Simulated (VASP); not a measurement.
A run of VASP 6.6.1:

Contents of INCAR:

```
SYSTEM = CaB6
PREC = Accurate ; ENCUT = 520
EDIFF = 1E-7 ; ISMEAR = 0
SIGMA = 0.05 ; LREAL = .False.
LASPH = .True. ; NELM = 100
ALGO = Normal ; ISIF = 2
LWAVE = .False. ; LCHARG = .False.
GGA = PE ; NBANDS = 41
```

KPOINTS

```
regular mesh
0
Gamma
  2 4 4
  0 0 0
```

POSCAR

```
CaB6
1.0
    8.2940071454      0.0000000000      0.0000000000
    0.0000000000      4.1470035727      0.0000000000
    0.0000000000      0.0000000000      4.1470035727
Ca B
2 12
Direct
   -0.0007265487     -0.0096937462      0.0602994417
    0.4867119029     -0.0006824204     -0.0573860128
    0.1060144975      0.5390091812      0.4790203252
    0.4026455417      0.5185546533      0.5120583966
    0.2604667397      0.5173393180      0.2152272079
    0.2451935433      0.5270142554      0.8045913010
    0.2437758932      0.2477017398      0.5087446787
    0.2533376163      0.8308999352      0.4989805202
    0.6085797747      0.4576014866      0.5504140423
    0.9051805561      0.4892030992      0.4673162118
    0.7564831920      0.4725797713      0.1916173898
    0.7614845140      0.4894989754      0.7983484803
    0.7572109464      0.1734271474      0.4770022416
    0.7515860417      0.7756402770      0.4858780478
```

Potentials or basis: VASP PAW PBE potentials, release 64 (Ca_sv, B).

The run is started by

```console
$ cat potpaw_PBE.64/Ca_sv/POTCAR potpaw_PBE.64/B/POTCAR > POTCAR
$ mpirun -np 1 vasp_std > vasp.out
```

Hardware: 1 thread of Intel Xeon 8481C, on a shared host.

Estimate the wall time of this run.

Run time: 2.4 min on 1 thread of Intel Xeon 8481C, with other jobs on the host, peak memory 0.29 GiB. Counts: scf iterations 18, k points 20.
